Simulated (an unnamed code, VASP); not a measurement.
One calculation of Zn, two programs

```
Zn
1.0
     0.00000    1.89275    1.89275
     1.89275    0.00000    1.89275
     1.89275    1.89275    0.00000
Zn
1
Cartesian
  0.0000 0.0000 0.0000
```

Alike in both runs: functional LDA; k mesh 14 × 14 × 14; occupations fermi-dirac, width 0.1 eV; no spin polarisation.

The unnamed code relaxed the structure, and its values are those at the end. VASP's run is a single point on that final structure, the one shown.

```csv
,VASP,unnamed code
version,VASP 6.6.1,unnamed code
potentials or method,"VASP PAW LDA potentials, release 64 (Zn), cutoff 520 eV","plane waves (420 eV) with PAW, scalar-relativistic"
valence electrons in the cell,12,12
```

VASP gave:

* pressure (GPa): 0.8

Q: Which values does the unnamed code return?

A: Pressure (GPa): 0.0.

LDA's correlation is that of Perdew and Zunger in VASP and of Perdew and Wang (1992) in the unnamed code.
